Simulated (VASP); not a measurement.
Set up this calculation in VASP 6.6.1, as the native input.

```yaml
Task: single point
Functional: LDA
Potentials_or_basis: VASP PAW LDA potentials, release 64 (Hf_pv, Os)
Cutoff: 600 eV
k_mesh: 4 × 4 × 4
Occupations: methfessel-paxton, width 0.05 eV
Spin: no spin polarisation
Dipole_correction: no
Further_INCAR_settings: ALGO = Normal; EDIFF = 1e-06; NBANDS = 27
```

The structure of Hf3Os lies in POSCAR:

```
Hf3Os
1.0
    4.1864652569      0.0000000000      0.0000000000
    0.0000000000      4.1864652569      0.0000000000
    0.0000000000      0.0000000000      4.1864652569
Hf Os
3 1
Direct
    0.0000000000      0.0000000000      0.0000000000
    0.0000000000      0.5000000000      0.5000000000
    0.5000000000      0.0000000000      0.5000000000
    0.5000000000      0.5000000000      0.0000000000
```

One way to write it, as run:

INCAR

```
SYSTEM = Hf3Os
ALGO = Normal
EDIFF = 1E-6
ENCUT = 600
GGA = CA
GGA_COMPAT = .False.
ISIF = 2
ISMEAR = 1
LASPH = .True.
LCHARG = .False.
LREAL = .False.
LWAVE = .False.
NBANDS = 27
NELM = 120
PREC = Accurate
SIGMA = 0.05
```

KPOINTS

```
k-points
0
Gamma
  4 4 4
  0 0 0
```

Potentials or basis: VASP PAW LDA potentials, release 64 (Hf_pv, Os).

The run is started by

```bash
$ cat potpaw_LDA.64/Hf_pv/POTCAR potpaw_LDA.64/Os/POTCAR > POTCAR
$ mpirun -np 1 vasp_std > vasp.out
```

It gave:

* Pressure: -0.2 GPa
* Band gap on the k mesh: zero (bands 19 and 20 overlap by 1.76 eV)

Caveat: the k points lie up to 0.38 Å⁻¹ apart, too coarse for converged energies and pressures of a metal; spin-orbit coupling is left out, which moves the levels of the heavy elements.

It took 16 s on 1 thread of Intel Xeon 8481C, on a shared host, peak memory 0.18 GiB.
